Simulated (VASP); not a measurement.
Wanted: the native input for a VASP 6.6.1 run.

| Property | Result |
| --- | --- |
| Task | single point |
| Functional | LDA |
| Potentials or basis | VASP PAW LDA potentials, release 64 (Ge_d, O, Se) |
| Cutoff | 520 eV |
| k mesh | 12 × 12 × 1 |
| Occupations | fermi-dirac, width 0.02 eV |
| Spin | no spin polarisation |
| Dipole correction | yes |
| Further INCAR settings | ALGO = Normal; EDIFF = 1e-07; NBANDS = 20 |

The structure of GeSeO lies in POSCAR:

```
GeSeO
1.0
    3.2470623631      0.0000000000      0.0000000000
   -1.6235311816      2.8120384941      0.0000000000
    0.0000000000      0.0000000000     28.8412363048
Ge O Se
1 1 1
Direct
    0.0000000000      0.0000000000      0.3205328989
    0.3333333333      0.6666666667      0.3506166860
    0.6666666667      0.3333333333      0.2650100067
```

The input as run:

INCAR

```
  ALGO = Normal
  DIPOL = 0.5 0.5 0.312
  EDIFF = 1E-7
  ENCUT = 520
  GGA = CA
  IDIPOL = 3
  ISIF = 2
  ISMEAR = -1
  LASPH = T
  LCHARG = F
  LDIPOL = T
  LREAL = F
  LWAVE = F
  NBANDS = 20
  NELM = 100
  PREC = Accurate
  SIGMA = 0.02
```

KPOINTS

```
k-points
0
Gamma
  12 12 1
```

Potentials or basis: VASP PAW LDA potentials, release 64 (Ge_d, O, Se).

The run is started by

```bash
$ cat potpaw_LDA.64/Ge_d/POTCAR potpaw_LDA.64/O/POTCAR potpaw_LDA.64/Se/POTCAR > POTCAR
$ mpirun -np 1 vasp_std > vasp.out
```

It gave:

- Largest force: 0.240 eV/Å
- Band gap on the k mesh: zero (band 13 reaches -3.23 eV, above the bottom of band 14 at -3.88 eV)

It took 3 min on 1 thread of Intel(R) Xeon(R) Platinum 8259CL CPU @ 2.50GHz (Skylake/Cascade Lake), on a shared host, peak memory 0.34 GiB.
